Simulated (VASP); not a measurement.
Set up this calculation in VASP 6.6.1, as the native input.

```
Task                   : single point
Functional             : PBEsol
Potentials or basis    : VASP PAW PBE potentials, release 64 (La, Fe, P, O)
Cutoff                 : 520 eV
k mesh                 : 7 × 7 × 3
Occupations            : fermi-dirac, width 0.1 eV
Spin                   : collinear spin, ferromagnetic start
Starting moments       : [0.0, 0.0, 3.5, 3.5, 0.0, 0.0, 0.0, 0.0] μB
Dipole correction      : no
Further INCAR settings : ALGO = Normal; EDIFF = 1e-07; NBANDS = 44
```

The structure of LaFePO lies in POSCAR:

```
LaFePO
1.0
    4.0138883940      0.0000000000      0.0000000000
    0.0000000000      4.0138883940      0.0000000000
    0.0000000000      0.0000000000      8.9621949484
La Fe P O
2 2 2 2
Direct
    0.5000000000      0.0000000000      0.1351500000
    0.0000000000      0.5000000000      0.8648500000
    0.0000000000      0.0000000000      0.5000000000
    0.5000000000      0.5000000000      0.5000000000
    0.5000000000      0.0000000000      0.6657500000
    0.0000000000      0.5000000000      0.3342500000
    0.0000000000      0.0000000000      0.0000000000
    0.5000000000      0.5000000000      0.0000000000
```

These files were run (other wordings do the same):

INCAR

```
PREC     = Accurate       # precision mode
ENCUT    = 520            # plane-wave cutoff, eV
EDIFF    = 1E-7           # SCF threshold, eV
ISMEAR   = -1             # smearing method
SIGMA    = 0.1            # smearing width, eV
LREAL    = False          # projectors in reciprocal space
LASPH    = True           # aspherical terms in the spheres
NELM     = 150            # most SCF steps
ALGO     = Normal         # electronic algorithm
ISIF     = 2              # what is computed and relaxed
LWAVE    = False          # write WAVECAR
LCHARG   = True           # write CHGCAR
ISPIN    = 2              # spin polarisation
MAGMOM   = 0 0 3.5 3.5 0 0 0 0 # initial moments
LORBIT   = 11             # projections on sites
LMAXMIX  = 6              # l up to which the mixer works
GGA      = PS             # functional
LELF     = True           # ELF
LVHAR    = True         
NBANDS   = 44             # bands
```

KPOINTS

```
regular mesh
0
Gamma
  7 7 3
```

Potentials or basis: VASP PAW PBE potentials, release 64 (La, Fe, P, O).

Launch:

```console
$ cat potpaw_PBE.64/La/POTCAR potpaw_PBE.64/Fe/POTCAR potpaw_PBE.64/P/POTCAR potpaw_PBE.64/O/POTCAR > POTCAR
$ mpirun -np 1 vasp_std > vasp.out
```

Results of the run:

```json
{"Pressure": "-8.8 GPa", "Largest force": "1.803 eV/Å", "Net moment": "5.28 μB per cell", "Site moments": "La +0.01; Fe +2.59; P -0.03; O +0.00 μB", "Valence electrons inside the program's atomic spheres": "La 8.64; Fe 6.89; P 2.43; O 5.03"}
```

Caveat: the cell stands under tension; the PAW data sets were made with another functional, which shifts forces and pressure a little; the run started ferromagnetic, and an antiferromagnetic order may lie lower in energy.

Run time: 14 min on 1 thread of Oxide Virtual Turin-like Processor, on a shared host, peak memory 0.4 GiB.
